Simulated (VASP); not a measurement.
**TaN: single point with PBE**

The system is TaN.

```
Ta N
1.0
     3.38834    0.00000    0.00000
    -1.69417    2.93439    0.00000
     0.00000    0.00000    5.18724
Ta N
2 2
Direct
  0.33333 0.66667 0.03049
  0.66667 0.33333 0.53049
  0.33333 0.66667 0.35451
  0.66667 0.33333 0.85451
```

This cell differs from its parent crystal: strain +e along x and -e along y +0.0000, strain +e along z and -e/2 along x and y -0.1500.

```
Program             : VASP 6.6.1
Task                : single point
Functional          : PBE
Potentials or basis : VASP PAW PBE potentials, release 64 (Ta_pv, N)
Cutoff              : 520 eV
k mesh              : 15 × 15 × 8
Occupations         : gaussian, width 0.15 eV
Spin                : no spin polarisation
```

The pressure is 39.3 GPa. The largest force is 10.326 eV/Å. The band gap on the k mesh is zero (bands 16 and 17 overlap by 1.46 eV).

Forces on the atoms (eV/Å):
```
Ta    0.000   0.000 -10.326
Ta    0.000   0.000 -10.326
N     0.000   0.000  10.326
N     0.000   0.000  10.326
```

Stress tensor (GPa, compression positive):
```
 -4.38   0.00   0.00
  0.00  -4.38   0.00
  0.00   0.00 126.68
```

Levels at points of the mesh, in eV from the Fermi level:
| k point | band 14 | band 15 | band 16 | band 17 | band 18 | band 19 |
| --- | --- | --- | --- | --- | --- | --- |
| (0.00, 0.00, 0.00) | -5.29 | -1.54 | -0.73 | -0.73 | -0.61 | 1.45 |
| (0.00, 0.00, 0.50) | -6.25 | 0.73 | 0.73 | 0.96 | 0.96 | 0.96 |

It took 96 s on 1 thread of Intel(R) Xeon(R) 6975P-C (Granite Rapids), on a shared host, peak memory 0.27 GiB.

Caveat: the cell differs from its parent crystal (strain +e along x and -e along y +0.0000, strain +e along z and -e/2 along x and y -0.1500); the stress differs along the axes, from -4 to 127 GPa; spin-orbit coupling is left out, which moves the levels of the heavy elements; forces of over 1 eV/Å act on the atoms, so gaps and moduli don't describe the material at rest.
